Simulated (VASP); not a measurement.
# HfB (Fm-3m) in VASP: further runs

The runs below take HfB through single point, with PBE.

Program: VASP 6.6.1. These are calculated values, not measurements. Logs are shortened: lines on timing, memory, paths and dates and some standing lists are left out, and cuts for length are marked.

### Step 1. The cell of the first run

The structure is cubic, space group Fm-3m (No. 225). The conventional cell has a = 4.834 Å, b = 4.834 Å, c = 4.834 Å, α = 90.00°, β = 90.00°, γ = 90.00°. Within 3.2 Å of Hf (site symmetry m-3m) lie 6 B at 2.42 Å. Within 3.2 Å of B (site symmetry m-3m) lie 6 Hf at 2.42 Å.

### Step 2. Single point, PBE

File INCAR:

```
PREC = Accurate
ENCUT = 500
EDIFF = 1E-6
ISMEAR = -1
SIGMA = 0.05
LREAL = False
LASPH = True
NELM = 120
ALGO = Normal
ISIF = 2
LWAVE = False
LCHARG = False
GGA = PE
NBANDS = 14
GGA_COMPAT = False
```

File KPOINTS:

```
Automatic mesh
0
Gamma
  8 8 8
```

File POSCAR:

```
HfB
1.0
    0.0000000000      2.4171341851      2.4171341851
    2.4171341851      0.0000000000      2.4171341851
    2.4171341851      2.4171341851      0.0000000000
Hf B
1 1
Direct
    0.0000000000      0.0000000000      0.0000000000
    0.5000000000      0.5000000000      0.5000000000
```

Potentials or basis: VASP PAW PBE potentials, release 64 (Hf_pv, B).

Started as:

```console
> cat potpaw_PBE.64/Hf_pv/POTCAR potpaw_PBE.64/B/POTCAR > POTCAR
> mpirun -np 1 vasp_std > vasp.out
```

OUTCAR:

```text
PREC = Accurate
   ENCUT = 500
   EDIFF = 1E-6
   ISMEAR = -1
   LREAL = False
   LASPH = True
   NELM = 120
   ISIF = 2
   GGA = PE

 ion  position               nearest neighbor table
   1  0.000  0.000  0.000-   2 2.42   2 2.42   2 2.42   2 2.42   2 2.42   2 2.42
   2  0.500  0.500  0.500-   1 2.42   1 2.42   1 2.42   1 2.42   1 2.42   1 2.42

  LATTYP: Found a face centered cubic cell.
 ALAT       =     4.8342683702

  Lattice vectors:

 A1 = (   0.0000000000,   2.4171341851,   2.4171341851)
 A2 = (   2.4171341851,   0.0000000000,   2.4171341851)
 A3 = (   2.4171341851,   2.4171341851,   0.0000000000)

Analysis of symmetry for initial positions (statically):
=====================================================================
 Subroutine PRICEL returns:
 Original cell was already a primitive cell.

 Routine SETGRP: Setting up the symmetry group for a
 face centered cubic supercell.

 Subroutine GETGRP returns: Found 48 space group operations
 (whereof 48 operations were pure point group operations)
 out of a pool of 48 trial point group operations.

The static configuration has the point symmetry O_h .

Analysis of symmetry for dynamics (positions and initial velocities):
=====================================================================
 Subroutine PRICEL returns:
 Original cell was already a primitive cell.

 Routine SETGRP: Setting up the symmetry group for a
 face centered cubic supercell.

 Subroutine GETGRP returns: Found 48 space group operations
 (whereof 48 operations were pure point group operations)
 out of a pool of 48 trial point group operations.

The dynamic configuration has the point symmetry O_h .

 Subroutine INISYM returns: Found 48 space group operations
 (whereof 48 operations are pure point group operations),
 and found     1 'primitive' translations

----------------------------------------------------------------------------------------

                                     Primitive cell

  volume of cell :      28.2444

  direct lattice vectors                    reciprocal lattice vectors
     0.000000000  2.417134185  2.417134185    -0.206856534  0.206856534  0.206856534
     2.417134185  0.000000000  2.417134185     0.206856534 -0.206856534  0.206856534
     2.417134185  2.417134185  0.000000000     0.206856534  0.206856534 -0.206856534

  length of vectors
     3.418343947  3.418343947  3.418343947     0.358286027  0.358286027  0.358286027

  position of ions in fractional coordinates (direct lattice)
[... 88 lines left out ...]
   TEBEG  =    0.0;   TEEND  =   0.0 temperature during run
   PSTRESS=    0.0 pullay stress
   NELECT =      13.0000    total number of electrons
   NUPDOWN=      -1.0000    fix difference up-down
   EMIN   =  10.00;   EMAX   =-10.00  energy-range for DOS
   EFERMI =   0.00;   METHOD = LEGACY
   ISMEAR =    -1;   SIGMA  =   0.05  broadening in eV -4-tet -1-fermi 0-gaus
   EFERMI_NEDOS =   21; number of points for ismear=-14 and -15
   IALGO  =     38    algorithm
   IMIX   =      4    mixing-type and parameters
     AMIX     =   0.40;   BMIX     =  1.00
     AMIX_MAG =   1.60;   BMIX_MAG =  1.00
  volume/ion in A,a.u.               =      14.12        95.30
  Fermi-wavevector in a.u.,A,eV,Ry     =   1.263995  2.388603 21.737785  1.597682
  Thomas-Fermi vector in A             =   2.397323
   LORBIT       =      0    0 simple, 1 ext, 2 COOP (PROOUT), +10 PAW based schemes
   GGA     = PE    functional components
   LHFCALC =     F    Hartree Fock is set to
   AEXX    =    0.0000 exact exchange contribution
   IVDW    =     0    specifies the selected vdW correction
   LEPSILON=     F    determine dielectric tensor
   LRPA    =     F    only Hartree local field effects (RPA)
 non-spin polarized calculation
  energy-cutoff  :      500.00
  volume of cell :       28.24
 maximum number of plane-waves:       730
 NGX is ok and might be reduce to    28
   NGX = 13   NGY = 13   NGZ = 13

 number of electron      13.0000001 magnetization

 Free energy of the ion-electron system (eV)
  ---------------------------------------------------
  ext. energy  EPLUGINS =         0.00000000
  ---------------------------------------------------
  free energy    TOTEN  =       -17.45744542 eV

  energy without entropy =      -17.44506413  energy(sigma->0) =      -17.45125478

 E-fermi :   4.3471     XC(G=0): -11.6663

 val. band max:        4.3245526199   @ k =   0.2500   0.0000   0.0000
 cond. band min:       4.3984589238   @ k =   0.3750   0.2500   0.1250
 fundamental gap:      0.0739063039
 Fermi energy:         4.3471160955

 k-point     1 :       0.0000    0.0000    0.0000
  band No.  band energies     occupation
      1     -24.7318      2.00000
      2     -24.7318      2.00000
      3     -24.7318      2.00000
      4      -4.8326      2.00000
      5       6.3353      0.00000
      6       6.3353      0.00000
      7       6.3353      0.00000
      8       7.8638      0.00000
      9       7.8638      0.00000
     10       7.8638      0.00000
     11       8.0000      0.00000
     12       8.0000      0.00000
     13      15.2929      0.00000
     14      15.4376      0.00000
[... 377 lines left out ...]
      1     -25.1078      2.00000
      2     -24.8978      2.00000
      3     -24.8197      2.00000
      4      -0.7508      2.00000
      5       0.7748      2.00000
      6       3.0886      2.00000
      7       3.6262      2.00000
      8       9.1015      0.00000
      9       9.1945      0.00000
     10      10.6352      0.00000
     11      14.1173      0.00000
     12      14.2852      0.00000
     13      15.5729      0.00000
     14      18.5704      0.00000

 [... further k-points ...]

------------------------ aborting loop because EDIFF is reached ----------------------------------------

  FORCE on cell =-STRESS in cart. coord.  units (eV):
  Direction    XX          YY          ZZ          XY          YZ          ZX
  --------------------------------------------------------------------------------------
  -------------------------------------------------------------------------------------
  Total        0.0162877      0.0162877      0.0162877      0.0000000      0.0000000     -0.0000000
  in kB        0.9239266      0.9239266      0.9239266      0.0000000      0.0000000     -0.0000000
  external PRESSURE =       0.9239266 kB  Pullay stress =       0.0000000 kB

 VOLUME and BASIS-vectors are now :
 -----------------------------------------------------------------------------
  energy-cutoff  :      500.00
  volume of cell :       28.24
      direct lattice vectors                 reciprocal lattice vectors
     0.000000000  2.417134185  2.417134185    -0.206856534  0.206856534  0.206856534
     2.417134185  0.000000000  2.417134185     0.206856534 -0.206856534  0.206856534
     2.417134185  2.417134185  0.000000000     0.206856534  0.206856534 -0.206856534

 POSITION                                       TOTAL-FORCE (eV/Angst)
 -----------------------------------------------------------------------------------
      0.00000      0.00000      0.00000        -0.000000     -0.000000     -0.000000
      2.41713      2.41713      2.41713         0.000000      0.000000      0.000000
 -----------------------------------------------------------------------------------
    total drift:                               -0.000000      0.000000      0.000000

  FREE ENERGIE OF THE ION-ELECTRON SYSTEM (eV)
  ---------------------------------------------------
  free  energy   TOTEN  =       -17.4574454241 eV

  energy  without entropy=      -17.4450641298  energy(sigma->0) =      -17.45125478
```

OSZICAR:

```text
N       E                     dE             d eps       ncg     rms          rms(c)
DAV:   1     0.211386073113E+02    0.21139E+02   -0.64958E+03   812   0.800E+02
DAV:   2    -0.182248593044E+02   -0.39363E+02   -0.37686E+02  1056   0.185E+02
DAV:   3    -0.191997948570E+02   -0.97494E+00   -0.96707E+00  1048   0.205E+01
DAV:   4    -0.192039394479E+02   -0.41446E-02   -0.41442E-02   860   0.163E+00
DAV:   5    -0.192039646045E+02   -0.25157E-04   -0.25157E-04  1096   0.114E-01    0.540E+01
DAV:   6    -0.175058151005E+02    0.16981E+01   -0.29171E+00   920   0.101E+01    0.344E+01
DAV:   7    -0.174800904314E+02    0.25725E-01   -0.66014E-01  1052   0.514E+00    0.108E+01
DAV:   8    -0.174576202000E+02    0.22470E-01   -0.68868E-02   916   0.158E+00    0.138E+00
DAV:   9    -0.174574294029E+02    0.19080E-03   -0.40552E-03  1022   0.440E-01    0.344E-01
DAV:  10    -0.174574445198E+02   -0.15117E-04   -0.97697E-05   998   0.739E-02    0.236E-02
DAV:  11    -0.174574454241E+02   -0.90438E-06   -0.30950E-06   974   0.130E-02
   1 F= -.17457445E+02 E0= -.17451255E+02  d E =-.123813E-01
```

stdout:

```text
POSCAR found type information on POSCAR HfB
 POSCAR found :  2 types and       2 ions
 scaLAPACK will be used
 LDA part: xc-table for (Slater+PW92), standard interpolation
 POSCAR, INCAR and KPOINTS ok, starting setup
 FFT: planning ... GRIDC
 FFT: planning ... GRID_SOFT
 FFT: planning ... GRID
 WAVECAR not read
 entering main loop
```

It took 8.6 s on 1 thread of Intel Xeon 6975P-C (Granite Rapids), shared host; peak memory 0.15 GiB.

What came out:

```yaml
Free_energy: -17.4574 eV
Pressure: 0.1 GPa
```

Caveat: spin-orbit coupling is left out, which moves the levels of the heavy elements.

### Step 3. Single point, PBE

This run uses another cell than the first one, of 13.98 Å³/atom, 0.990 times its volume.

File INCAR:

```
PREC = Accurate ; ENCUT = 500
EDIFF = 1E-6 ; ISMEAR = -1
SIGMA = 0.05 ; LREAL = F
LASPH = T ; NELM = 120
ALGO = Normal ; ISIF = 2
LWAVE = F ; LCHARG = F
GGA = PE ; NBANDS = 14
GGA_COMPAT = F
```

File KPOINTS:

```
regular mesh
0
Gamma
  8 8 8
```

File POSCAR:

```
HfB
1.0
    0.0000000000      2.4090500639      2.4090500639
    2.4090500639      0.0000000000      2.4090500639
    2.4090500639      2.4090500639      0.0000000000
Hf B
1 1
Direct
    0.0000000000      0.0000000000      0.0000000000
    0.5000000000      0.5000000000      0.5000000000
```

Potentials or basis: VASP PAW PBE potentials, release 64 (Hf_pv, B).

Started as:

```console
> cat potpaw_PBE.64/Hf_pv/POTCAR potpaw_PBE.64/B/POTCAR > POTCAR
> mpirun -np 1 vasp_std > vasp.out
```

OUTCAR:

```text
PREC = Accurate
   ENCUT = 500
   EDIFF = 1E-6
   ISMEAR = -1
   LREAL = F
   LASPH = T
   NELM = 120
   ISIF = 2
   GGA = PE

 ion  position               nearest neighbor table
   1  0.000  0.000  0.000-   2 2.41   2 2.41   2 2.41   2 2.41   2 2.41   2 2.41
   2  0.500  0.500  0.500-   1 2.41   1 2.41   1 2.41   1 2.41   1 2.41   1 2.41

  LATTYP: Found a face centered cubic cell.
 ALAT       =     4.8181001278

  Lattice vectors:

 A1 = (   0.0000000000,   2.4090500639,   2.4090500639)
[... 593 lines left out ...]

------------------------ aborting loop because EDIFF is reached ----------------------------------------

  FORCE on cell =-STRESS in cart. coord.  units (eV):
  Direction    XX          YY          ZZ          XY          YZ          ZX
  --------------------------------------------------------------------------------------
  -------------------------------------------------------------------------------------
  Total        0.3252259      0.3252259      0.3252259      0.0000000      0.0000000      0.0000000
  in kB       18.6349482     18.6349482     18.6349482      0.0000000      0.0000000      0.0000000
  external PRESSURE =      18.6349482 kB  Pullay stress =       0.0000000 kB

 VOLUME and BASIS-vectors are now :
 -----------------------------------------------------------------------------
  energy-cutoff  :      500.00
  volume of cell :       27.96
      direct lattice vectors                 reciprocal lattice vectors
     0.000000000  2.409050064  2.409050064    -0.207550689  0.207550689  0.207550689
     2.409050064  0.000000000  2.409050064     0.207550689 -0.207550689  0.207550689
     2.409050064  2.409050064  0.000000000     0.207550689  0.207550689 -0.207550689

 POSITION                                       TOTAL-FORCE (eV/Angst)
 -----------------------------------------------------------------------------------
      0.00000      0.00000      0.00000         0.000000      0.000000      0.000000
      2.40905      2.40905      2.40905         0.000000      0.000000     -0.000000
 -----------------------------------------------------------------------------------
    total drift:                               -0.000000      0.000000      0.000000

  FREE ENERGIE OF THE ION-ELECTRON SYSTEM (eV)
  ---------------------------------------------------
  free  energy   TOTEN  =       -17.4555015153 eV

  energy  without entropy=      -17.4432679636  energy(sigma->0) =      -17.44938474
```

OSZICAR:

```text
N       E                     dE             d eps       ncg     rms          rms(c)
DAV:   1     0.213942217871E+02    0.21394E+02   -0.63991E+03   820   0.805E+02
DAV:   2    -0.181066111172E+02   -0.39501E+02   -0.37712E+02  1054   0.188E+02
DAV:   3    -0.191880793098E+02   -0.10815E+01   -0.10732E+01  1016   0.209E+01
DAV:   4    -0.191926070084E+02   -0.45277E-02   -0.45272E-02   926   0.174E+00
DAV:   5    -0.191926348854E+02   -0.27877E-04   -0.27876E-04  1006   0.122E-01    0.549E+01
DAV:   6    -0.175046338834E+02    0.16880E+01   -0.28863E+00   938   0.101E+01    0.349E+01
DAV:   7    -0.174790329888E+02    0.25601E-01   -0.67687E-01  1046   0.519E+00    0.108E+01
DAV:   8    -0.174556433791E+02    0.23390E-01   -0.72780E-02   928   0.162E+00    0.145E+00
DAV:   9    -0.174554845047E+02    0.15887E-03   -0.41952E-03  1016   0.450E-01    0.354E-01
DAV:  10    -0.174555006336E+02   -0.16129E-04   -0.92164E-05   980   0.721E-02    0.249E-02
DAV:  11    -0.174555015153E+02   -0.88171E-06   -0.25470E-06   964   0.121E-02
   1 F= -.17455502E+02 E0= -.17449385E+02  d E =-.122336E-01
```

Wall time 6.6 s (1 thread of Intel Xeon 6975P-C (Granite Rapids), shared host); peak memory 0.16 GiB.

Results:

```yaml
Free_energy: -17.4555 eV
Pressure: 1.9 GPa
```

Caveat: spin-orbit coupling is left out, which moves the levels of the heavy elements.

### Step 4. Single point, PBE

This run uses another cell than the first one, of 14.26 Å³/atom, 1.010 times its volume.

File INCAR:

```
  PREC = Accurate
  ENCUT = 500
  EDIFF = 1E-6
  ISMEAR = -1
  SIGMA = 0.05
  LREAL = False
  LASPH = True
  NELM = 120
  ALGO = Normal
  ISIF = 2
  LWAVE = False
  LCHARG = False
  GGA = PE
  NBANDS = 14
  GGA_COMPAT = False
```

KPOINTS is that of step 3.

File POSCAR:

```
HfB
1.0
    0.0000000000      2.4251645902      2.4251645902
    2.4251645902      0.0000000000      2.4251645902
    2.4251645902      2.4251645902      0.0000000000
Hf B
1 1
Direct
    0.0000000000      0.0000000000      0.0000000000
    0.5000000000      0.5000000000      0.5000000000
```

Potentials or basis: VASP PAW PBE potentials, release 64 (Hf_pv, B).

Started as:

```console
> cat potpaw_PBE.64/Hf_pv/POTCAR potpaw_PBE.64/B/POTCAR > POTCAR
> mpirun -np 1 vasp_std > vasp.out
```

OUTCAR:

```text
PREC = Accurate
   ENCUT = 500
   EDIFF = 1E-6
   ISMEAR = -1
   LREAL = False
   LASPH = True
   NELM = 120
   ISIF = 2
   GGA = PE

 ion  position               nearest neighbor table
   1  0.000  0.000  0.000-   2 2.43   2 2.43   2 2.43   2 2.43   2 2.43   2 2.43
   2  0.500  0.500  0.500-   1 2.43   1 2.43   1 2.43   1 2.43   1 2.43   1 2.43

  LATTYP: Found a face centered cubic cell.
 ALAT       =     4.8503291804

  Lattice vectors:

[... 594 lines left out ...]

------------------------ aborting loop because EDIFF is reached ----------------------------------------

  FORCE on cell =-STRESS in cart. coord.  units (eV):
  Direction    XX          YY          ZZ          XY          YZ          ZX
  --------------------------------------------------------------------------------------
  -------------------------------------------------------------------------------------
  Total       -0.2813161     -0.2813161     -0.2813161      0.0000000      0.0000000      0.0000000
  in kB      -15.7997949    -15.7997949    -15.7997949      0.0000000      0.0000000      0.0000000
  external PRESSURE =     -15.7997949 kB  Pullay stress =       0.0000000 kB

 VOLUME and BASIS-vectors are now :
 -----------------------------------------------------------------------------
  energy-cutoff  :      500.00
  volume of cell :       28.53
      direct lattice vectors                 reciprocal lattice vectors
     0.000000000  2.425164590  2.425164590    -0.206171574  0.206171574  0.206171574
     2.425164590  0.000000000  2.425164590     0.206171574 -0.206171574  0.206171574
     2.425164590  2.425164590  0.000000000     0.206171574  0.206171574 -0.206171574

 POSITION                                       TOTAL-FORCE (eV/Angst)
 -----------------------------------------------------------------------------------
      0.00000      0.00000      0.00000         0.000000      0.000000      0.000000
      2.42516      2.42516      2.42516         0.000000     -0.000000     -0.000000
 -----------------------------------------------------------------------------------
    total drift:                               -0.000000      0.000000      0.000000

  FREE ENERGIE OF THE ION-ELECTRON SYSTEM (eV)
  ---------------------------------------------------
  free  energy   TOTEN  =       -17.4563196037 eV

  energy  without entropy=      -17.4438028525  energy(sigma->0) =      -17.45006123
```

OSZICAR:

```text
N       E                     dE             d eps       ncg     rms          rms(c)
DAV:   1     0.227935349211E+02    0.22794E+02   -0.65427E+03   812   0.808E+02
DAV:   2    -0.180513670619E+02   -0.40845E+02   -0.38470E+02  1054   0.187E+02
DAV:   3    -0.192074653635E+02   -0.11561E+01   -0.11487E+01   986   0.215E+01
DAV:   4    -0.192122540865E+02   -0.47887E-02   -0.47884E-02   932   0.179E+00
DAV:   5    -0.192122842070E+02   -0.30121E-04   -0.30121E-04   986   0.125E-01    0.532E+01
DAV:   6    -0.175082195781E+02    0.17041E+01   -0.29821E+00   920   0.102E+01    0.340E+01
DAV:   7    -0.174754227470E+02    0.32797E-01   -0.55839E-01  1046   0.498E+00    0.109E+01
DAV:   8    -0.174564503375E+02    0.18972E-01   -0.57848E-02   910   0.143E+00    0.133E+00
DAV:   9    -0.174563026815E+02    0.14766E-03   -0.34269E-03  1028   0.407E-01    0.345E-01
DAV:  10    -0.174563195683E+02   -0.16887E-04   -0.80642E-05   986   0.670E-02    0.416E-02
DAV:  11    -0.174563196037E+02   -0.35460E-07   -0.20330E-06   966   0.101E-02
   1 F= -.17456320E+02 E0= -.17450061E+02  d E =-.125168E-01
```

Run time: 7.1 s. Hardware: 1 thread of Intel Xeon 6975P-C (Granite Rapids), shared host; peak memory 0.16 GiB.

What came out:

```yaml
Free_energy: -17.4563 eV
Pressure: -1.6 GPa
```

Caveat: spin-orbit coupling is left out, which moves the levels of the heavy elements.

### Step 5. The runs side by side

| cell | gap on the mesh (eV) | pressure (GPa) |
| --- | --- | --- |
| a = 3.418 Å, angles 60.0°, 2 atoms | none | 0.1 |
| a = 3.407 Å, angles 60.0°, 2 atoms | none | 1.9 |
| a = 3.430 Å, angles 60.0°, 2 atoms | none | -1.6 |

Alike in all rows: task single point; level PBE; potentials or basis VASP PAW PBE potentials, release 64 (Hf_pv, B); no spin polarisation; k mesh 8 × 8 × 8; cutoff (eV) 500; smearing fermi-dirac 0.05 eV.

Caveats: spin-orbit coupling is left out, which moves the levels of the heavy elements.

Absolute energies hang on the potentials; compare differences alone.
